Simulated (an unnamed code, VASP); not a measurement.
# One calculation of La2Zr2O, two programs

INCAR

```
SYSTEM = La2Zr2O
ALGO = Normal
EDIFF = 1E-6
EDIFFG = -0.04
ENCUT = 600
GGA = PE
IBRION = 2
ISIF = 3
ISMEAR = 0
LASPH = .True.
LCHARG = .False.
LREAL = .False.
LWAVE = .False.
NELM = 100
NSW = 90
PREC = Accurate
SIGMA = 0.1
```

Contents of KPOINTS:

```
k-points
0
Gamma
  6 6 4
  0 0 0
```

POSCAR

```
La2Zr2O
1.0
    3.7737597200      0.0000000000      0.0000000000
   -1.8868798600      3.2681717900      0.0000000000
    0.0000000000      0.0000000000      5.4707806600
La Zr O
2 2 1
Direct
    0.3333333300      0.6666666700      0.5000000000
    0.6666666700      0.3333333300      0.5000000000
    0.0000000000      0.0000000000      0.6419954200
    0.0000000000      0.0000000000      0.3580045800
    0.0000000000      0.0000000000      0.0000000000
```

Input for the unnamed code:

```yaml
crystal:
  lattice:
    - [3.77375972, 0.0, 0.0]
    - [-1.88687986, 3.26817179, 0.0]
    - [0.0, 0.0, 5.47078066]
  atoms:
    - { symbol: La, position: [0.33333333, 0.66666667, 0.5] }
    - { symbol: La, position: [0.66666667, 0.33333333, 0.5] }
    - { symbol: Zr, position: [0.0, 0.0, 0.64199542] }
    - { symbol: Zr, position: [0.0, 0.0, 0.35800458] }
    - { symbol: O, position: [0.0, 0.0, 0.0] }
basis:
  ecutwfc: 420
kpoints:
  mp_grid: { grid: [6, 6, 4] }
hamiltonian:
  xc: pbe
scf:
  occupations: { method: gaussian, width: 0.1 }
  lower_state_search: "off"
output:
  forces: true
  stress: true
  eigenvalues: true
relax:
  adjacent_minimum: "off"
  f_tol: 0.04
  max_steps: 70
  cell: { stress_tol: 0.4 }
```

Alike in both runs: task relaxation of cell and atoms; functional PBE; k mesh 6 × 6 × 4; occupations gaussian, width 0.1 eV; no spin polarisation.

|  | VASP | unnamed code |
| --- | --- | --- |
| version | VASP 6.6.1 | unnamed code |
| potentials or method | VASP PAW PBE potentials, release 64 (La, Zr_sv, O), cutoff 600 eV | scalar-relativistic, plane waves, PAW |
| valence electrons in the cell | 52 | 52 |

```csv
,VASP,unnamed code,unnamed code less VASP
"gap on the k mesh at the Fermi level, each at its own relaxed structure (eV)",none,none,-
relaxed volume (Å³/atom),34.32,37.73,+3.411
relaxed cell length with the largest relative difference (Å),5.368,5.667,+0.2984
```

A gap of «none» marks a metal or a gap that the smearing closes. One of these differences is far larger than is usual between the two programs; its cause wasn't traced.

Spin-orbit coupling is off throughout. Noted on VASP's run: the volume moved by over 15 %.

Run times:

|  | unnamed code | VASP |
| --- | --- | --- |
| wall time | 134 s | not given |
| run on | 1 thread | 1 core |
| processor | Intel Xeon Platinum 8259CL (Skylake/Cascade Lake) | AMD EPYC 7R43 (Zen 3) |
| launch command | `dft run input.yaml --threads 1 --pin off --max-ram 2560MiB --backend cpu --events-out ev --progress --plain --runs-dir out` | `mpirun -np 1 vasp_std > vasp.out` |

Each time is that of a single run on a host shared with other jobs, which can slow it. The unnamed code's time covers its whole relaxation, of 20 steps. The unnamed code was a development build. These times show the scale of the cost.
